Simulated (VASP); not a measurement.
# B6Au (Im-3m) in VASP: further runs

B6Au is run at these levels: PBE; tasks: single point, relaxation of cell and atoms.

Program: VASP 6.6.1. These are calculated values, not measurements. Logs are shortened: lines on timing, memory, paths and dates and some standing lists are left out, and cuts for length are marked.

### Step 1. The cell of the first run

Symmetry: Im-3m, No. 229, cubic system. Conventional cell: a = 5.677 Å, b = 5.677 Å, c = 5.677 Å, α = 90.00°, β = 90.00°, γ = 90.00°. Within 2.1 Å of B (site symmetry 4mm) lie 1 B at 1.55 Å and 1 Au at 2.07 Å. Au (site symmetry m-3m) has 6 B at 2.07 Å within 2.7 Å.

The cell was generated, and may not be a known phase.

### Step 2. Single point, PBE

INCAR

```
SYSTEM = B6Au
  ALGO = Normal
  EDIFF = 1E-6
  ENCUT = 500
  GGA = PE
  GGA_COMPAT = .FALSE.
  ISIF = 2
  ISMEAR = 0
  LASPH = .TRUE.
  LCHARG = .FALSE.
  LREAL = .FALSE.
  LWAVE = .FALSE.
  NBANDS = 24
  NELM = 120
  PREC = Accurate
  SIGMA = 0.1
```

KPOINTS

```
k-points
0
G
  10 10 10
  0 0 0
```

POSCAR

```
B6Au
1.0
   -2.8383810102      2.8383810102      2.8383810102
    2.8383810102     -2.8383810102      2.8383810102
    2.8383810102      2.8383810102     -2.8383810102
B Au
6 1
Direct
    0.0000000000      0.3638865228      0.3638865228
    0.0000000000      0.6361134772      0.6361134772
    0.3638865228      0.0000000000      0.3638865228
    0.6361134772      0.0000000000      0.6361134772
    0.3638865228      0.3638865228      0.0000000000
    0.6361134772      0.6361134772      0.0000000000
    0.0000000000      0.0000000000      0.0000000000
```

Potentials or basis: VASP PAW PBE potentials, release 64 (B, Au).

The run is started by

```console
cat potpaw_PBE.64/B/POTCAR potpaw_PBE.64/Au/POTCAR > POTCAR
mpirun -np 1 vasp_std > vasp.out
```

OUTCAR:

```text
SYSTEM = B6Au
   EDIFF = 1E-6
   ENCUT = 500
   GGA = PE
   ISIF = 2
   ISMEAR = 0
   LASPH = .TRUE.
   LREAL = .FALSE.
   NELM = 120
   PREC = Accurate

 ion  position               nearest neighbor table
   1  0.000  0.364  0.364-   2 1.55   7 2.07
   2  0.000  0.636  0.636-   1 1.55   7 2.07
   3  0.364  0.000  0.364-   4 1.55   7 2.07
   4  0.636  0.000  0.636-   3 1.55   7 2.07
   5  0.364  0.364  0.000-   6 1.55   7 2.07
   6  0.636  0.636  0.000-   5 1.55   7 2.07
   7  0.000  0.000  0.000-   1 2.07   2 2.07   3 2.07   4 2.07   5 2.07   6 2.07

  LATTYP: Found a body centered cubic cell.
 ALAT       =     5.6767620204

  Lattice vectors:

 A1 = (  -2.8383810102,   2.8383810102,   2.8383810102)
 A2 = (   2.8383810102,  -2.8383810102,   2.8383810102)
 A3 = (   2.8383810102,   2.8383810102,  -2.8383810102)

Analysis of symmetry for initial positions (statically):
=====================================================================
 Subroutine PRICEL returns:
 Original cell was already a primitive cell.

 Routine SETGRP: Setting up the symmetry group for a
 body centered cubic supercell.

 Subroutine GETGRP returns: Found 48 space group operations
 (whereof 48 operations were pure point group operations)
 out of a pool of 48 trial point group operations.

The static configuration has the point symmetry O_h .

Analysis of symmetry for dynamics (positions and initial velocities):
=====================================================================
 Subroutine PRICEL returns:
 Original cell was already a primitive cell.

 Routine SETGRP: Setting up the symmetry group for a
 body centered cubic supercell.

 Subroutine GETGRP returns: Found 48 space group operations
 (whereof 48 operations were pure point group operations)
 out of a pool of 48 trial point group operations.

The dynamic configuration has the point symmetry O_h .

 Subroutine INISYM returns: Found 48 space group operations
 (whereof 48 operations are pure point group operations),
 and found     1 'primitive' translations

----------------------------------------------------------------------------------------

                                     Primitive cell

  volume of cell :      91.4686

  direct lattice vectors                    reciprocal lattice vectors
    -2.838381010  2.838381010  2.838381010     0.000000000  0.176156759  0.176156759
     2.838381010 -2.838381010  2.838381010     0.176156759  0.000000000  0.176156759
     2.838381010  2.838381010 -2.838381010     0.176156759  0.176156759  0.000000000

  length of vectors
     4.916220121  4.916220121  4.916220121     0.249123278  0.249123278  0.249123278

  position of ions in fractional coordinates (direct lattice)
     0.000000000  0.363886523  0.363886523
     0.000000000  0.636113477  0.636113477
     0.363886523  0.000000000  0.363886523
     0.636113477  0.000000000  0.636113477
     0.363886523  0.363886523  0.000000000
     0.636113477  0.636113477  0.000000000
     0.000000000  0.000000000  0.000000000

  ion indices of the primitive-cell ions
   primitive index   ion index
                 1           1
                 2           2
                 3           3
                 4           4
                 5           5
                 6           6
                 7           7

----------------------------------------------------------------------------------------

 KPOINTS: k-points

Automatic generation of k-mesh.
 Grid dimensions read from file:
 generate k-points for:   10   10   10

 Generating k-lattice:

  Cartesian coordinates                     Fractional coordinates (reciprocal lattice)
     0.000000000  0.017615676  0.017615676     0.100000000  0.000000000  0.000000000
     0.017615676  0.000000000  0.017615676     0.000000000  0.100000000  0.000000000
     0.017615676  0.017615676  0.000000000     0.000000000  0.000000000  0.100000000

  Length of vectors
     0.024912328  0.024912328  0.024912328

  Shift w.r.t. Gamma in fractional coordinates (k-lattice)
     0.000000000  0.000000000  0.000000000

 Subroutine IBZKPT returns following result:
 ===========================================

 Found     47 irreducible k-points:

 Following reciprocal coordinates:
            Coordinates               Weight
  0.000000  0.000000  0.000000      1.000000
  0.100000  0.000000  0.000000     12.000000
  0.200000  0.000000  0.000000     12.000000
  0.300000  0.000000  0.000000     12.000000
  0.400000  0.000000  0.000000     12.000000
  0.500000  0.000000  0.000000      6.000000
[... 16 lines left out ...]
  0.300000  0.300000  0.100000      8.000000
 -0.300000  0.300000  0.100000     24.000000
 [... further k-points ...]
   k-points           NKPTS =     47   k-points in BZ     NKDIM =     47   number of bands    NBANDS=     24
   number of dos      NEDOS =    301   number of ions     NIONS =      7
   total plane-waves  NPLWV =  46656
   dimension x,y,z NGX =    36 NGY =   36 NGZ =   36
   dimension x,y,z NGXF=    72 NGYF=   72 NGZF=   72
   ions per type =               6   1
   NGX,Y,Z   is equivalent  to a cutoff of  12.17, 12.17, 12.17 a.u.
   NGXF,Y,Z  is equivalent  to a cutoff of  24.35, 24.35, 24.35 a.u.
 SYSTEM =  B6Au
   PREC   = accura    normal or accurate (medium, high low for compatibility)
   ISTART =      0    job   : 0-new  1-cont  2-samecut
   ICHARG =      2    charge: 1-file 2-atom 10-const
   ISPIN  =      1    spin polarized calculation?
   LNONCOLLINEAR =      F non collinear calculations
   LSORBIT =      F    spin-orbit coupling
   LASPH  =      T    aspherical Exc in radial PAW
   ENCUT  =  500.0 eV  36.75 Ry    6.06 a.u.   8.96  8.96  8.96*2*pi/ulx,y,z
   NELM   =    120;   NELMIN=  2; NELMDL= -5     # of ELM steps
   EDIFF  = 0.1E-05   stopping-criterion for ELM
   LREAL  =      F    real-space projection
   EDIFFG = 0.1E-04   stopping-criterion for IOM
   NSW    =      0    number of steps for IOM
   IBRION =     -1    ionic relax: 0-MD 1-quasi-New 2-CG
   NFREE  =      0    steps in history (QN), initial steepest desc. (CG)
   ISIF   =      2    stress and relaxation
   ISYM   =      2    0-nonsym 1-usesym 2-fastsym
   POTIM  = 0.5000    time-step for ionic-motion
   TEBEG  =    0.0;   TEEND  =   0.0 temperature during run
   PSTRESS=    0.0 pullay stress
   NELECT =      29.0000    total number of electrons
   NUPDOWN=      -1.0000    fix difference up-down
   EMIN   =  10.00;   EMAX   =-10.00  energy-range for DOS
   EFERMI =   0.00;   METHOD = LEGACY
   ISMEAR =     0;   SIGMA  =   0.10  broadening in eV -4-tet -1-fermi 0-gaus
   EFERMI_NEDOS =   21; number of points for ismear=-14 and -15
   IALGO  =     38    algorithm
   IMIX   =      4    mixing-type and parameters
     AMIX     =   0.40;   BMIX     =  1.00
     AMIX_MAG =   1.60;   BMIX_MAG =  1.00
  volume/ion in A,a.u.               =      13.07        88.18
  Fermi-wavevector in a.u.,A,eV,Ry     =   1.116307  2.109514 16.954768  1.246140
  Thomas-Fermi vector in A             =   2.252919
   LORBIT       =      0    0 simple, 1 ext, 2 COOP (PROOUT), +10 PAW based schemes
   GGA     = PE    functional components
   LHFCALC =     F    Hartree Fock is set to
   AEXX    =    0.0000 exact exchange contribution
   IVDW    =     0    specifies the selected vdW correction
   LEPSILON=     F    determine dielectric tensor
   LRPA    =     F    only Hartree local field effects (RPA)
 non-spin polarized calculation
 Gauss-broadening in eV      SIGMA  =   0.10
  energy-cutoff  :      500.00
  volume of cell :       91.47
 maximum number of plane-waves:      2382
   NGX = 17   NGY = 17   NGZ = 17

 number of electron      28.9999998 magnetization

 Free energy of the ion-electron system (eV)
  ---------------------------------------------------
  ext. energy  EPLUGINS =         0.00000000
  ---------------------------------------------------
  free energy    TOTEN  =       -32.30992299 eV

  energy without entropy =      -32.30029092  energy(sigma->0) =      -32.30510695

 E-fermi :   3.7142     XC(G=0): -10.0918

 val. band max:        3.7072405073   @ k =  -0.4000   0.5000   0.2000
 cond. band min:       3.7250850067   @ k =   0.3000   0.3000   0.0000
 fundamental gap:      0.0178444993
 Fermi energy:         3.7142350407

 k-point     1 :       0.0000    0.0000    0.0000
  band No.  band energies     occupation
      1      -7.7041      2.00000
      2      -5.1045      2.00000
      3      -5.1045      2.00000
      4      -3.1680      2.00000
      5      -3.1680      2.00000
      6      -3.1680      2.00000
[... 16 lines left out ...]
     23       9.8437      0.00000
     24      11.2963      0.00000

 k-point     2 :       0.1000    0.0000    0.0000
  band No.  band energies     occupation
      1      -7.6277      2.00000
      2      -5.1250      2.00000
      3      -5.0958      2.00000
      4      -3.1936      2.00000
      5      -3.1927      2.00000
      6      -3.1518      2.00000
[... 16 lines left out ...]
     23       9.7352      0.00000
     24      11.0544      0.00000

 k-point     3 :       0.2000    0.0000    0.0000
  band No.  band energies     occupation
      1      -7.4010      2.00000
      2      -5.1829      2.00000
      3      -5.0698      2.00000
      4      -3.4416      2.00000
      5      -3.2587      2.00000
      6      -3.1072      2.00000
[... 16 lines left out ...]
     23       9.4026      0.00000
     24      10.4776      0.00000

 k-point     4 :       0.3000    0.0000    0.0000
  band No.  band energies     occupation
      1      -7.0339      2.00000
      2      -5.2695      2.00000
      3      -5.0296      2.00000
      4      -4.1398      2.00000
      5      -3.3354      2.00000
      6      -3.2332      2.00000
[... 16 lines left out ...]
     23       8.8711      0.00000
     24       9.8636      0.00000

 k-point     5 :       0.4000    0.0000    0.0000
  band No.  band energies     occupation
      1      -6.5547      2.00000
      2      -5.4132      2.00000
      3      -4.9880      2.00000
      4      -4.8068      2.00000
      5      -3.4520      2.00000
      6      -3.3948      2.00000
[... 16 lines left out ...]
     23       8.3305      0.00000
     24       9.4334      0.00000

 k-point     6 :       0.5000    0.0000    0.0000
  band No.  band energies     occupation
      1      -6.1696      2.00000
      2      -5.6666      2.00000
      3      -5.0586      2.00000
      4      -4.9694      2.00000
      5      -3.5332      2.00000
      6      -3.4169      2.00000
[... 16 lines left out ...]
     23       8.2928      0.00000
     24       9.1015      0.00000
[... 379 lines left out ...]
 k-point    21 :       0.3000    0.2000    0.1000
  band No.  band energies     occupation
      1      -5.9471      2.00000
      2      -5.3294      2.00000
      3      -5.0380      2.00000
      4      -4.9310      2.00000
      5      -4.4184      2.00000
      6      -4.0274      2.00000
[... 16 lines left out ...]
     23       8.5930      0.00000
     24       8.8832      0.00000

 k-point    22 :      -0.2000    0.2000    0.1000
  band No.  band energies     occupation
      1      -7.3284      2.00000
      2      -5.2548      2.00000
      3      -5.0246      2.00000
      4      -3.5328      2.00000
      5      -3.2503      2.00000
      6      -3.2393      2.00000
[... 16 lines left out ...]
     23       9.6106      0.00000
     24      10.3234      0.00000

 k-point    23 :       0.3000    0.3000    0.1000
  band No.  band energies     occupation
      1      -5.5278      2.00000
      2      -5.3383      2.00000
      3      -5.3383      2.00000
      4      -4.7759      2.00000
      5      -4.7759      2.00000
      6      -4.1374      2.00000
[... 16 lines left out ...]
     23       8.5940      0.00000
     24       8.8836      0.00000

 k-point    24 :      -0.3000    0.3000    0.1000
  band No.  band energies     occupation
      1      -6.9671      2.00000
      2      -5.3511      2.00000
      3      -4.9944      2.00000
      4      -4.1611      2.00000
      5      -3.3996      2.00000
      6      -3.3174      2.00000
[... 16 lines left out ...]
     23       9.1268      0.00000
     24       9.7527      0.00000

 [... further k-points ...]

------------------------ aborting loop because EDIFF is reached ----------------------------------------

  FORCE on cell =-STRESS in cart. coord.  units (eV):
  Direction    XX          YY          ZZ          XY          YZ          ZX
  --------------------------------------------------------------------------------------
  -------------------------------------------------------------------------------------
  Total       -0.1714401     -0.1714401     -0.1714401     -0.0000000     -0.0000000     -0.0000000
  in kB       -3.0029690     -3.0029690     -3.0029690     -0.0000000     -0.0000000     -0.0000000
  external PRESSURE =      -3.0029690 kB  Pullay stress =       0.0000000 kB

 VOLUME and BASIS-vectors are now :
 -----------------------------------------------------------------------------
  energy-cutoff  :      500.00
  volume of cell :       91.47
      direct lattice vectors                 reciprocal lattice vectors
    -2.838381010  2.838381010  2.838381010     0.000000000  0.176156759  0.176156759
     2.838381010 -2.838381010  2.838381010     0.176156759  0.000000000  0.176156759
     2.838381010  2.838381010 -2.838381010     0.176156759  0.176156759  0.000000000

 POSITION                                       TOTAL-FORCE (eV/Angst)
 -----------------------------------------------------------------------------------
      2.06570      0.00000      0.00000        -0.040783     -0.000000      0.000000
      3.61106      0.00000      0.00000         0.040783     -0.000000      0.000000
      0.00000      2.06570      0.00000        -0.000000     -0.040783      0.000000
      0.00000      3.61106      0.00000        -0.000000      0.040783      0.000000
      0.00000      0.00000      2.06570         0.000000     -0.000000     -0.040783
      0.00000      0.00000      3.61106        -0.000000     -0.000000      0.040783
      0.00000      0.00000      0.00000        -0.000000     -0.000000      0.000000
 -----------------------------------------------------------------------------------
    total drift:                                0.000000     -0.000000     -0.000000

  FREE ENERGIE OF THE ION-ELECTRON SYSTEM (eV)
  ---------------------------------------------------
  free  energy   TOTEN  =       -32.3099229851 eV

  energy  without entropy=      -32.3002909181  energy(sigma->0) =      -32.30510695
```

It took 70 s on 1 thread of Intel Xeon 8481C, shared host; peak memory 0.25 GiB.

What came out:

```
Free energy            : -32.3099 eV
Pressure               : -0.3 GPa
Largest force          : 0.041 eV/Å
Band gap on the k mesh : zero (an odd number of electrons rules out a gap without spin polarisation)
```

Forces in eV/Å, atoms in the order of the input:
```
B   -0.041  0.000  0.000
B    0.041  0.000  0.000
B    0.000 -0.041  0.000
B    0.000  0.041  0.000
B    0.000  0.000 -0.041
B    0.000  0.000  0.041
Au   0.000  0.000  0.000
```

Caveat: spin-orbit coupling is left out, which moves the levels of the heavy elements; an odd number of electrons without spin polarisation forces a metal; a magnetic or distorted state may lie lower.

[end of part 1 of 2]
